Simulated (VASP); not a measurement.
# ZrC (Cmcm) in VASP: single point with PBE

Aim: the single point of ZrC with PBE.

Program: VASP 6.6.1. These are calculated values, not measurements. Logs are shortened: lines on timing, memory, paths and dates and some standing lists are left out, and cuts for length are marked.

## Step 1: The cell of the first run

The structure is orthorhombic, space group Cmcm (No. 63). The conventional cell has a = 3.228 Å, b = 10.081 Å, c = 3.364 Å, α = 90.00°, β = 90.00°, γ = 90.00°. Within 3.0 Å of Zr (site symmetry m2m) lie 5 C at 2.27 to 2.33 Å. Within 3.0 Å of C (site symmetry m2m) lie 5 Zr at 2.27 to 2.33 Å.

## Step 2: Single point, PBE

The input, INCAR:

```
SYSTEM = ZrC
  ALGO = Normal
  EDIFF = 1E-6
  ENCUT = 520
  GGA = PE
  ISIF = 2
  ISMEAR = 0
  LASPH = .TRUE.
  LCHARG = .FALSE.
  LREAL = .FALSE.
  LWAVE = .FALSE.
  NBANDS = 24
  NELM = 100
  PREC = Accurate
  SIGMA = 0.1
```

The input, KPOINTS:

```
k-points
0
G
  14 14 12
  0 0 0
```

The input, POSCAR:

```
ZrC
1.0
    1.6140218574     -5.0405095336      0.0000000000
    1.6140218574      5.0405095336      0.0000000000
    0.0000000000      0.0000000000      3.3644732710
Zr C
2 2
Direct
    0.3624324200      0.6375675800      0.7500000000
    0.6375675800      0.3624324200      0.2500000000
    0.1373729284      0.8626270716      0.7500000000
    0.8626270716      0.1373729284      0.2500000000
```

Potentials or basis: VASP PAW PBE potentials, release 64 (Zr_sv, C).

Launch:

```console
$ cat potpaw_PBE.64/Zr_sv/POTCAR potpaw_PBE.64/C/POTCAR > POTCAR
$ mpirun -np 1 vasp_std > vasp.out
```

OUTCAR:

```text
SYSTEM = ZrC
   EDIFF = 1E-6
   ENCUT = 520
   GGA = PE
   ISIF = 2
   ISMEAR = 0
   LASPH = .TRUE.
   LREAL = .FALSE.
   NELM = 100
   PREC = Accurate

 ion  position               nearest neighbor table
   1  0.362  0.638  0.750-   3 2.27   4 2.33   4 2.33   4 2.33   4 2.33   2 3.24   2 3.24   2 3.25
                             2 3.25   2 3.25   2 3.25
   2  0.638  0.362  0.250-   4 2.27   3 2.33   3 2.33   3 2.33   3 2.33   1 3.24   1 3.24   1 3.25
                             1 3.25   1 3.25   1 3.25
   3  0.137  0.863  0.750-   1 2.27   2 2.33   2 2.33   2 2.33   2 2.33
   4  0.863  0.137  0.250-   2 2.27   1 2.33   1 2.33   1 2.33   1 2.33

  LATTYP: Found a base centered orthorhombic cell.
 ALAT       =     3.2280437148
 B/A-ratio  =     3.1229499839
 C/A-ratio  =     1.0422638503

  Lattice vectors:

 A1 = (   1.6140218574,  -5.0405095336,   0.0000000000)
 A2 = (   1.6140218574,   5.0405095336,   0.0000000000)
 A3 = (   0.0000000000,   0.0000000000,   3.3644732710)

Analysis of symmetry for initial positions (statically):
=====================================================================
 Subroutine PRICEL returns:
 Original cell was already a primitive cell.

 Routine SETGRP: Setting up the symmetry group for a
 base centered orthorhombic supercell.

 Subroutine GETGRP returns: Found  8 space group operations
 (whereof  4 operations were pure point group operations)
 out of a pool of  8 trial point group operations.

The static configuration has the point symmetry C_2h.
 The point group associated with its full space group is D_2h.

Analysis of symmetry for dynamics (positions and initial velocities):
=====================================================================
 Subroutine PRICEL returns:
 Original cell was already a primitive cell.

 Routine SETGRP: Setting up the symmetry group for a
 base centered orthorhombic supercell.

 Subroutine GETGRP returns: Found  8 space group operations
 (whereof  4 operations were pure point group operations)
 out of a pool of  8 trial point group operations.

The dynamic configuration has the point symmetry C_2h.
 The point group associated with its full space group is D_2h.

 Subroutine INISYM returns: Found  8 space group operations
 (whereof  4 operations are pure point group operations),
 and found     1 'primitive' translations
[... 88 lines left out ...]
   NGXF,Y,Z  is equivalent  to a cutoff of  25.13, 25.13, 27.67 a.u.
 SYSTEM =  ZrC
   PREC   = accura    normal or accurate (medium, high low for compatibility)
   ISTART =      0    job   : 0-new  1-cont  2-samecut
   ICHARG =      2    charge: 1-file 2-atom 10-const
   ISPIN  =      1    spin polarized calculation?
   LNONCOLLINEAR =      F non collinear calculations
   LSORBIT =      F    spin-orbit coupling
   LASPH  =      T    aspherical Exc in radial PAW
   ENCUT  =  520.0 eV  38.22 Ry    6.18 a.u.   9.84  9.84  6.26*2*pi/ulx,y,z
   NELM   =    100;   NELMIN=  2; NELMDL= -5     # of ELM steps
   EDIFF  = 0.1E-05   stopping-criterion for ELM
   LREAL  =      F    real-space projection
[... 7 lines left out ...]
   TEBEG  =    0.0;   TEEND  =   0.0 temperature during run
   PSTRESS=    0.0 pullay stress
   NELECT =      32.0000    total number of electrons
   NUPDOWN=      -1.0000    fix difference up-down
   EMIN   =  10.00;   EMAX   =-10.00  energy-range for DOS
   EFERMI =   0.00;   METHOD = LEGACY
   ISMEAR =     0;   SIGMA  =   0.10  broadening in eV -4-tet -1-fermi 0-gaus
   EFERMI_NEDOS =   21; number of points for ismear=-14 and -15
   IALGO  =     38    algorithm
   IMIX   =      4    mixing-type and parameters
     AMIX     =   0.40;   BMIX     =  1.00
     AMIX_MAG =   1.60;   BMIX_MAG =  1.00
  volume/ion in A,a.u.               =      13.69        92.36
  Fermi-wavevector in a.u.,A,eV,Ry     =   1.368825  2.586704 25.492980  1.873681
  Thomas-Fermi vector in A             =   2.494755
   LORBIT       =      0    0 simple, 1 ext, 2 COOP (PROOUT), +10 PAW based schemes
   GGA     = PE    functional components
   LHFCALC =     F    Hartree Fock is set to
   AEXX    =    0.0000 exact exchange contribution
   IVDW    =     0    specifies the selected vdW correction
   LEPSILON=     F    determine dielectric tensor
   LRPA    =     F    only Hartree local field effects (RPA)
 non-spin polarized calculation
 Gauss-broadening in eV      SIGMA  =   0.10
  energy-cutoff  :      520.00
  volume of cell :       54.74
 maximum number of plane-waves:      1494
   NGX = 19   NGY = 19   NGZ = 13

 number of electron      31.9999999 magnetization

 Free energy of the ion-electron system (eV)
  ---------------------------------------------------
  ext. energy  EPLUGINS =         0.00000000
  ---------------------------------------------------
  free energy    TOTEN  =       -37.07218372 eV

  energy without entropy =      -37.06924616  energy(sigma->0) =      -37.07071494

 E-fermi :   9.1913     XC(G=0): -11.8196

 val. band max:        9.1824850424   @ k =  -0.1429   0.1429   0.0000
 cond. band min:       9.1921328204   @ k =   0.3571   0.2857   0.4167
 fundamental gap:      0.0096477780
 Fermi energy:         9.1912588703

 k-point     1 :       0.0000    0.0000    0.0000
  band No.  band energies     occupation
      1     -39.2377      2.00000
      2     -39.1075      2.00000
      3     -17.8051      2.00000
      4     -17.1953      2.00000
      5     -17.0468      2.00000
      6     -17.0390      2.00000
[... 637 lines left out ...]
     23      14.8169      0.00000
     24      16.3050      0.00000

 [... further k-points ...]

------------------------ aborting loop because EDIFF is reached ----------------------------------------

  FORCE on cell =-STRESS in cart. coord.  units (eV):
  Direction    XX          YY          ZZ          XY          YZ          ZX
  --------------------------------------------------------------------------------------
  -------------------------------------------------------------------------------------
  Total        0.0846856      0.0318581      0.0950851      0.0000000     -0.0000000      0.0000000
  in kB        2.4785028      0.9323954      2.7828640      0.0000000     -0.0000000      0.0000000
  external PRESSURE =       2.0645874 kB  Pullay stress =       0.0000000 kB

 VOLUME and BASIS-vectors are now :
 -----------------------------------------------------------------------------
  energy-cutoff  :      520.00
  volume of cell :       54.74
      direct lattice vectors                 reciprocal lattice vectors
     1.614021857 -5.040509534  0.000000000     0.309785148 -0.099196321  0.000000000
     1.614021857  5.040509534  0.000000000     0.309785148  0.099196321  0.000000000
     0.000000000  0.000000000  3.364473271     0.000000000  0.000000000  0.297223345

 POSITION                                       TOTAL-FORCE (eV/Angst)
 -----------------------------------------------------------------------------------
      1.61402      1.38682      2.52335         0.000000     -0.009479     -0.000000
      1.61402     -1.38682      0.84112         0.000000      0.009479      0.000000
      1.61402      3.65565      2.52335         0.000000      0.006685      0.000000
      1.61402     -3.65565      0.84112         0.000000     -0.006685      0.000000
 -----------------------------------------------------------------------------------
    total drift:                                0.000000     -0.000000      0.000000

  FREE ENERGIE OF THE ION-ELECTRON SYSTEM (eV)
  ---------------------------------------------------
  free  energy   TOTEN  =       -37.0721837219 eV

  energy  without entropy=      -37.0692461559  energy(sigma->0) =      -37.07071494
```

OSZICAR:

```text
N       E                     dE             d eps       ncg     rms          rms(c)
DAV:   1     0.256415185015E+03    0.25642E+03   -0.16909E+04 19168   0.133E+03
DAV:   2    -0.235638114505E+02   -0.27998E+03   -0.26435E+03 23136   0.372E+02
DAV:   3    -0.438921605023E+02   -0.20328E+02   -0.20072E+02 34784   0.806E+01
DAV:   4    -0.445879731770E+02   -0.69581E+00   -0.69529E+00 23160   0.143E+01
DAV:   5    -0.446128936281E+02   -0.24920E-01   -0.24919E-01 30208   0.197E+00    0.282E+01
DAV:   6    -0.374419916120E+02    0.71709E+01   -0.34145E+01 22312   0.299E+01    0.102E+01
DAV:   7    -0.371046164930E+02    0.33738E+00   -0.29361E+00 27056   0.894E+00    0.783E+00
DAV:   8    -0.370810652782E+02    0.23551E-01   -0.41891E-01 23856   0.425E+00    0.171E+00
DAV:   9    -0.370710965399E+02    0.99687E-02   -0.67140E-02 24144   0.138E+00    0.579E-01
DAV:  10    -0.370721514486E+02   -0.10549E-02   -0.40138E-03 24752   0.466E-01    0.415E-01
DAV:  11    -0.370721881426E+02   -0.36694E-04   -0.12952E-03 23000   0.260E-01    0.336E-02
DAV:  12    -0.370721868540E+02    0.12886E-05   -0.35515E-05 25720   0.433E-02    0.187E-02
DAV:  13    -0.370721843200E+02    0.25340E-05   -0.32336E-06 18896   0.127E-02    0.431E-03
DAV:  14    -0.370721837219E+02    0.59811E-06   -0.36045E-07 12728   0.479E-03
   1 F= -.37072184E+02 E0= -.37070715E+02  d E =-.293757E-02
```

It took 8.6 min on 1 thread of Intel Xeon 8259CL, shared host; peak memory 0.51 GiB.

Results:

| Property | Result |
| --- | --- |
| Free energy | -37.0722 eV |
| Pressure | 0.2 GPa |
| Largest force | 0.009 eV/Å |
| Band gap on the k mesh | zero (bands 16 and 17 overlap by 0.35 eV) |

Forces on the atoms (eV/Å):
```
Zr   0.000 -0.009  0.000
Zr   0.000  0.009  0.000
C    0.000  0.007  0.000
C    0.000 -0.007  0.000
```
